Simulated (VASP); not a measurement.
# BaSr3 (Pm-3m) in VASP: further runs

Runs on BaSr3. Level: LDA. Tasks: single point.

All numbers are computed with VASP 6.6.1; they aren't measurements. Logs are shortened: lines on timing, memory, paths and dates and some standing lists are left out, and cuts for length are marked.

### Step 1. The cell of the first run

The structure is cubic, space group Pm-3m (No. 221). Conventional cell: a = 5.877 Å, b = 5.877 Å, c = 5.877 Å, α = 90.00°, β = 90.00°, γ = 90.00°. Within 5.5 Å of Ba (site symmetry m-3m) lie 12 Sr at 4.16 Å. Sr (site symmetry 4/mmm) has 4 Ba at 4.16 Å and 8 Sr at 4.16 Å within 5.5 Å.

### Step 2. Single point, LDA

File INCAR:

```
SYSTEM = BaSr3
PREC = Accurate ; ENCUT = 500
EDIFF = 1E-6 ; ISMEAR = 1
SIGMA = 0.1 ; LREAL = .FALSE.
LASPH = .TRUE. ; NELM = 120
ALGO = Normal ; ISIF = 2
LWAVE = .FALSE. ; LCHARG = .TRUE.
GGA = CA ; LELF = .TRUE.
LVHAR = .TRUE. ; NBANDS = 28
GGA_COMPAT = .FALSE.
```

File KPOINTS:

```
Automatic mesh
0
G
  4 4 4
  0 0 0
```

File POSCAR:

```
BaSr3
1.0
    5.8772873143      0.0000000000      0.0000000000
    0.0000000000      5.8772873143      0.0000000000
    0.0000000000      0.0000000000      5.8772873143
Ba Sr
1 3
Direct
    0.0000000000      0.0000000000      0.0000000000
    0.0000000000      0.5000000000      0.5000000000
    0.5000000000      0.0000000000      0.5000000000
    0.5000000000      0.5000000000      0.0000000000
```

Potentials or basis: VASP PAW LDA potentials, release 64 (Ba_sv, Sr_sv).

Command:

```
$ cat potpaw_LDA.64/Ba_sv/POTCAR potpaw_LDA.64/Sr_sv/POTCAR > POTCAR
$ mpirun -np 1 vasp_std > vasp.out
```

OUTCAR:

```text
SYSTEM = BaSr3
   PREC = Accurate
   ENCUT = 500
   EDIFF = 1E-6
   ISMEAR = 1
   LREAL = .FALSE.
   LASPH = .TRUE.
   NELM = 120
   ISIF = 2
   GGA = CA

 ion  position               nearest neighbor table
   1  0.000  0.000  0.000-   2 4.16   3 4.16   4 4.16   2 4.16   3 4.16   2 4.16   4 4.16   2 4.16
                             3 4.16   4 4.16   3 4.16   4 4.16
   2  0.000  0.500  0.500-   1 4.16   3 4.16   4 4.16   1 4.16   4 4.16   1 4.16   3 4.16   1 4.16
                             3 4.16   4 4.16   4 4.16   3 4.16
   3  0.500  0.000  0.500-   1 4.16   2 4.16   4 4.16   1 4.16   4 4.16   2 4.16   4 4.16   4 4.16
                             1 4.16   2 4.16   1 4.16   2 4.16
   4  0.500  0.500  0.000-   1 4.16   2 4.16   3 4.16   2 4.16   3 4.16   1 4.16   3 4.16   3 4.16
                             1 4.16   2 4.16   2 4.16   1 4.16

  LATTYP: Found a simple cubic cell.
 ALAT       =     5.8772873143

  Lattice vectors:

 A1 = (   5.8772873143,   0.0000000000,   0.0000000000)
 A2 = (   0.0000000000,   5.8772873143,   0.0000000000)
 A3 = (   0.0000000000,   0.0000000000,   5.8772873143)

Analysis of symmetry for initial positions (statically):
=====================================================================
 Subroutine PRICEL returns:
 Original cell was already a primitive cell.

 Routine SETGRP: Setting up the symmetry group for a
 simple cubic supercell.

 Subroutine GETGRP returns: Found 48 space group operations
 (whereof 48 operations were pure point group operations)
 out of a pool of 48 trial point group operations.

The static configuration has the point symmetry O_h .

Analysis of symmetry for dynamics (positions and initial velocities):
=====================================================================
 Subroutine PRICEL returns:
 Original cell was already a primitive cell.

 Routine SETGRP: Setting up the symmetry group for a
 simple cubic supercell.

 Subroutine GETGRP returns: Found 48 space group operations
 (whereof 48 operations were pure point group operations)
 out of a pool of 48 trial point group operations.

The dynamic configuration has the point symmetry O_h .

 Subroutine INISYM returns: Found 48 space group operations
 (whereof 48 operations are pure point group operations),
 and found     1 'primitive' translations

----------------------------------------------------------------------------------------

                                     Primitive cell

[... 79 lines left out ...]
   EDIFF  = 0.1E-05   stopping-criterion for ELM
   LREAL  =      F    real-space projection
   EDIFFG = 0.1E-04   stopping-criterion for IOM
   NSW    =      0    number of steps for IOM
   IBRION =     -1    ionic relax: 0-MD 1-quasi-New 2-CG
   NFREE  =      0    steps in history (QN), initial steepest desc. (CG)
   ISIF   =      2    stress and relaxation
   ISYM   =      2    0-nonsym 1-usesym 2-fastsym
   POTIM  = 0.5000    time-step for ionic-motion
   TEBEG  =    0.0;   TEEND  =   0.0 temperature during run
   PSTRESS=    0.0 pullay stress
   NELECT =      40.0000    total number of electrons
   NUPDOWN=      -1.0000    fix difference up-down
   EMIN   =  10.00;   EMAX   =-10.00  energy-range for DOS
   EFERMI =   0.00;   METHOD = LEGACY
   ISMEAR =     1;   SIGMA  =   0.10  broadening in eV -4-tet -1-fermi 0-gaus
   EFERMI_NEDOS =   21; number of points for ismear=-14 and -15
   IALGO  =     38    algorithm
   IMIX   =      4    mixing-type and parameters
     AMIX     =   0.40;   BMIX     =  1.00
     AMIX_MAG =   1.60;   BMIX_MAG =  1.00
  volume/ion in A,a.u.               =      50.75       342.51
  Fermi-wavevector in a.u.,A,eV,Ry     =   0.952616  1.800183 12.346979  0.907477
  Thomas-Fermi vector in A             =   2.081195
   LORBIT       =      0    0 simple, 1 ext, 2 COOP (PROOUT), +10 PAW based schemes
   GGA     = CA    functional components
   LHFCALC =     F    Hartree Fock is set to
   AEXX    =    0.0000 exact exchange contribution
   IVDW    =     0    specifies the selected vdW correction
   LEPSILON=     F    determine dielectric tensor
   LRPA    =     F    only Hartree local field effects (RPA)
 non-spin polarized calculation
 Methfessel and Paxton  Order N= 1 SIGMA  =   0.10
  energy-cutoff  :      500.00
  volume of cell :      203.02
 maximum number of plane-waves:      5232
 NGX is ok and might be reduce to    48

 number of electron      40.0000000 magnetization

 Free energy of the ion-electron system (eV)
  ---------------------------------------------------
  ext. energy  EPLUGINS =         0.00000000
  ---------------------------------------------------
  free energy    TOTEN  =        -7.92929216 eV

  energy without entropy =       -7.93666121  energy(sigma->0) =       -7.93174851

 E-fermi :   1.9351     XC(G=0):  -7.9486

 val. band max:        1.8723266677   @ k =   0.0000   0.0000   0.0000
 cond. band min:       1.9835655527   @ k =   0.2500   0.2500   0.0000
 fundamental gap:      0.1112388850
 Fermi energy:         1.9350736071

 k-point     1 :       0.0000    0.0000    0.0000
  band No.  band energies     occupation
      1     -34.4110      2.00000
      2     -34.3899      2.00000
      3     -34.3899      2.00000
      4     -26.7062      2.00000
      5     -16.5993      2.00000
      6     -16.5993      2.00000
[... 299 lines left out ...]
     27       3.9172     -0.00000
     28       3.9326     -0.00000

------------------------ aborting loop because EDIFF is reached ----------------------------------------

  FORCE on cell =-STRESS in cart. coord.  units (eV):
  Direction    XX          YY          ZZ          XY          YZ          ZX
  --------------------------------------------------------------------------------------
  -------------------------------------------------------------------------------------
  Total       -0.0583685     -0.0583685     -0.0583685     -0.0000000      0.0000000     -0.0000000
  in kB       -0.4606367     -0.4606367     -0.4606367     -0.0000000      0.0000000     -0.0000000
  external PRESSURE =      -0.4606367 kB  Pullay stress =       0.0000000 kB

 VOLUME and BASIS-vectors are now :
 -----------------------------------------------------------------------------
  energy-cutoff  :      500.00
  volume of cell :      203.02
      direct lattice vectors                 reciprocal lattice vectors
     5.877287314  0.000000000  0.000000000     0.170146523  0.000000000  0.000000000
     0.000000000  5.877287314  0.000000000     0.000000000  0.170146523  0.000000000
     0.000000000  0.000000000  5.877287314     0.000000000  0.000000000  0.170146523

 POSITION                                       TOTAL-FORCE (eV/Angst)
 -----------------------------------------------------------------------------------
      0.00000      0.00000      0.00000         0.000000      0.000000      0.000000
      0.00000      2.93864      2.93864         0.000000      0.000000      0.000000
      2.93864      0.00000      2.93864         0.000000      0.000000      0.000000
      2.93864      2.93864      0.00000         0.000000      0.000000      0.000000
 -----------------------------------------------------------------------------------
    total drift:                                0.000000     -0.000000     -0.000000

  FREE ENERGIE OF THE ION-ELECTRON SYSTEM (eV)
  ---------------------------------------------------
  free  energy   TOTEN  =        -7.9292921571 eV

  energy  without entropy=       -7.9366612085  energy(sigma->0) =       -7.93174851
```

OSZICAR:

```text
N       E                     dE             d eps       ncg     rms          rms(c)
DAV:   1     0.264637487067E+03    0.26464E+03   -0.17793E+04   560   0.119E+03
DAV:   2     0.136196451903E+02   -0.25102E+03   -0.24702E+03   708   0.275E+02
DAV:   3    -0.701942141415E+01   -0.20639E+02   -0.20423E+02   884   0.612E+01
DAV:   4    -0.798288197725E+01   -0.96346E+00   -0.96056E+00   800   0.117E+01
DAV:   5    -0.802327846309E+01   -0.40396E-01   -0.40369E-01   784   0.202E+00    0.198E+01
DAV:   6    -0.794982286140E+01    0.73456E-01   -0.14909E-01   760   0.151E+00    0.116E+01
DAV:   7    -0.793044462648E+01    0.19378E-01   -0.13965E-01   796   0.179E+00    0.449E-01
DAV:   8    -0.792920670536E+01    0.12379E-02   -0.19108E-02   732   0.364E-01    0.169E-01
DAV:   9    -0.792929064051E+01   -0.83935E-04   -0.58190E-04   784   0.918E-02    0.886E-02
DAV:  10    -0.792929364719E+01   -0.30067E-05   -0.24855E-05   724   0.249E-02    0.244E-02
DAV:  11    -0.792929235940E+01    0.12878E-05   -0.32559E-06   552   0.896E-03    0.690E-03
DAV:  12    -0.792929215710E+01    0.20230E-06   -0.84511E-07   368   0.504E-03
   1 F= -.79292922E+01 E0= -.79317485E+01  d E =0.736905E-02
```

It took 48 s on 1 thread of Intel Xeon (Emerald Rapids), shared host; peak memory 0.27 GiB.

Results:

* Free energy: -7.9293 eV
* Pressure: 0.0 GPa
* Band gap on the k mesh: zero (bands 20 and 21 overlap by 0.15 eV)

Levels at points of the mesh, in eV from the Fermi level:
```tsv
k point	band 17	band 18	band 19	band 20	band 21	band 22	band 23	band 24
(0.00, 0.00, 0.00)	-3.68	-1.08	-1.08	-0.66	-0.06	-0.06	-0.06	1.55
(0.50, 0.00, 0.00)	-2.34	-2.24	-0.34	0.09	0.37	0.37	0.65	0.88
(0.50, 0.50, 0.00)	-1.54	-1.15	-1.15	-0.96	0.52	0.52	0.72	0.90
(0.50, 0.50, 0.50)	-1.46	-1.46	-1.46	-0.74	0.14	0.65	0.65	0.65
```

Caveat: spin-orbit coupling is left out, which moves the levels of the heavy elements.

### Step 3. Single point, LDA

This run uses another cell than the first one, of 96.89 Å³/atom.

File INCAR:

```
SYSTEM = BaSr3
PREC     = Accurate       ! precision mode
ENCUT    = 500            ! plane-wave cutoff, eV
EDIFF    = 1E-6           ! SCF threshold, eV
ISMEAR   = 1              ! smearing method
SIGMA    = 0.1            ! smearing width, eV
LREAL    = .FALSE.        ! projectors in reciprocal space
LASPH    = .TRUE.         ! aspherical terms in the spheres
NELM     = 120            ! most SCF steps
ALGO     = Normal         ! electronic algorithm
ISIF     = 2              ! what is computed and relaxed
LWAVE    = .FALSE.        ! write WAVECAR
LCHARG   = .FALSE.        ! write CHGCAR
GGA      = CA             ! functional
NBANDS   = 28             ! bands
GGA_COMPAT= .FALSE.
```

KPOINTS is that of step 2.

File POSCAR:

```
BaSr3
1.0
    7.2908011727      0.0000000000      0.0000000000
    0.0000000000      7.2908011727      0.0000000000
    0.0000000000      0.0000000000      7.2908011727
Ba Sr
1 3
Direct
    0.0000000000      0.0000000000      0.0000000000
    0.5000000000      0.0000000000      0.0000000000
    0.0000000000      0.0000000000      0.5000000000
    0.0000000000      0.5000000000      0.0000000000
```

Potentials or basis: VASP PAW LDA potentials, release 64 (Ba_sv, Sr_sv).

Command:

```
$ cat potpaw_LDA.64/Ba_sv/POTCAR potpaw_LDA.64/Sr_sv/POTCAR > POTCAR
$ mpirun -np 1 vasp_std > vasp.out
```

Run time: 2.1 min. Hardware: 1 thread of Intel Xeon 8481C, shared host; peak memory 0.36 GiB.

Results (log left out):

```
Free energy            : -3.6508 eV
Pressure               : 0.0 GPa
Band gap on the k mesh : zero (bands 20 and 21 overlap by 0.19 eV)
```

Levels at points of the mesh, in eV from the Fermi level:
| k point | band 16 | band 17 | band 18 | band 19 | band 20 | band 21 | band 22 | band 23 | band 24 | band 25 |
| --- | --- | --- | --- | --- | --- | --- | --- | --- | --- | --- |
| (0.00, 0.00, 0.00) | -13.80 | -2.45 | -0.51 | -0.51 | -0.13 | -0.13 | -0.13 | 0.56 | 1.07 | 1.07 |
| (0.50, 0.00, 0.00) | -13.80 | -2.00 | -0.97 | -0.34 | -0.08 | 0.07 | 0.07 | 0.84 | 0.94 | 1.02 |
| (0.50, 0.50, 0.00) | -13.80 | -1.42 | -0.73 | -0.73 | -0.10 | 0.17 | 0.17 | 0.72 | 0.90 | 1.38 |
| (0.50, 0.50, 0.50) | -13.86 | -0.52 | -0.52 | -0.52 | -0.26 | 0.13 | 0.13 | 0.13 | 0.81 | 1.60 |

Caveat: spin-orbit coupling is left out, which moves the levels of the heavy elements.

### Step 4. Single point, LDA

This run uses another cell than the first one, of 51.26 Å³/atom.

File INCAR:

```
  PREC = Accurate
  ENCUT = 500
  EDIFF = 1E-6
  ISMEAR = 1
  SIGMA = 0.1
  LREAL = F
  LASPH = T
  NELM = 120
  ALGO = Normal
  ISIF = 2
  LWAVE = F
  LCHARG = F
  GGA = CA
  NBANDS = 28
  GGA_COMPAT = F
```

File KPOINTS:

```
regular mesh
0
Gamma
  4 4 4
```

File POSCAR:

```
BaSr3
1.0
    5.8968133292      0.0000000000      0.0000000000
    0.0000000000      5.8968133292      0.0000000000
    0.0000000000      0.0000000000      5.8968133292
Ba Sr
1 3
Direct
    0.0000000000      0.0000000000      0.0000000000
    0.0000000000      0.5000000000      0.5000000000
    0.5000000000      0.0000000000      0.5000000000
    0.5000000000      0.5000000000      0.0000000000
```

Command:

```
$ cat potpaw_LDA.64/Ba_sv/POTCAR potpaw_LDA.64/Sr_sv/POTCAR > POTCAR
$ mpirun -np 1 vasp_std > vasp.out
```

It took 38 s on 1 thread of Intel Xeon 8481C, shared host; peak memory 0.27 GiB.

Results (log left out):

```yaml
Free_energy: -7.9280 eV
Pressure: -0.2 GPa
Band_gap_on_the_k_mesh: zero (bands 20 and 21 overlap by 0.14 eV)
```

Levels at points of the mesh, in eV from the Fermi level:
| k point | band 18 | band 19 | band 20 | band 21 | band 22 | band 23 |
| --- | --- | --- | --- | --- | --- | --- |
| (0.00, 0.00, 0.00) | -1.06 | -1.06 | -0.65 | -0.05 | -0.05 | -0.05 |
| (0.50, 0.00, 0.00) | -2.25 | -0.33 | 0.09 | 0.36 | 0.36 | 0.65 |
| (0.50, 0.50, 0.00) | -1.16 | -1.16 | -0.97 | 0.51 | 0.51 | 0.72 |
| (0.50, 0.50, 0.50) | -1.45 | -1.45 | -0.74 | 0.12 | 0.62 | 0.62 |

Caveat: spin-orbit coupling is left out, which moves the levels of the heavy elements.

### Step 5. Summary

```csv
cell,gap on the mesh (eV),pressure (GPa)
"a = 5.877 Å, 4 atoms, atomic positions A",none,0.0
"a = 7.291 Å, 4 atoms, atomic positions B",none,0.0
"a = 5.897 Å, 4 atoms, atomic positions A",none,-0.2
```

Alike in all rows: task single point; level LDA; potentials or basis VASP PAW LDA potentials, release 64 (Ba_sv, Sr_sv); no spin polarisation; k mesh 4 × 4 × 4; cutoff (eV) 500; smearing methfessel-paxton 0.1 eV.

Caveats: spin-orbit coupling is left out, which moves the levels of the heavy elements.

Absolute energies hang on the potentials; compare differences alone.

The gap in the log of VASP goes by the Fermi energy; the results here count the filled bands.